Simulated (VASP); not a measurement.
A run of VASP 6.6.1 is set up as follows.

The input INCAR:

```
SYSTEM = ErSb2
  PREC = Accurate
  ENCUT = 600
  EDIFF = 1E-6
  ISMEAR = 1
  SIGMA = 0.05
  LREAL = .FALSE.
  LASPH = .TRUE.
  NELM = 200
  ALGO = Normal
  ISIF = 2
  LWAVE = .FALSE.
  LCHARG = .FALSE.
  ISPIN = 2
  MAGMOM = 3 0 0
  LORBIT = 11
  LMAXMIX = 6
  GGA = PE
  NBANDS = 27
  GGA_COMPAT = .FALSE.
```

File KPOINTS:

```
regular mesh
0
G
  7 7 3
  0 0 0
```

File POSCAR:

```
ErSb2
1.0
    1.7696540000     -3.1488370000      0.0000000000
    1.7696540000      3.1488370000      0.0000000000
    0.0000000000      0.0000000000      7.6046280000
Er Sb
1 2
Direct
    0.0000000000      0.0000000000      0.0000000000
    0.0000000000      0.5000000000      0.3219810000
    0.5000000000      0.0000000000      0.6780190000
```

Potentials or basis: VASP PAW PBE potentials, release 64 (Er, Sb).

The run is started by

```console
$ cat potpaw_PBE.64/Er/POTCAR potpaw_PBE.64/Sb/POTCAR > POTCAR
$ mpirun -np 1 vasp_std > vasp.out
```

Question: Predict the largest force.

Answer: 0.157 eV/Å.

Question: What does it give for the net moment?

Answer: 2.51 μB per cell.

Question: Estimate the site moments.

Answer: Er +2.50; Sb -0.01 μB.

Question: Estimate the pressure.

Answer: 0.9 GPa.

Stress tensor (GPa, compression positive):
```
-0.25  0.00  0.00
 0.00  1.09  0.00
 0.00  0.00  1.84
```

Caveat: the magnetic or orbital state may not be the lowest. The state reached can hang on the start; a lower one may exist.

Timing: the PBE single point behind this (3 atoms in its input) took 25 min (wall time) on one MPI rank of Intel Xeon 8259CL. The host was shared, so the time is rough.
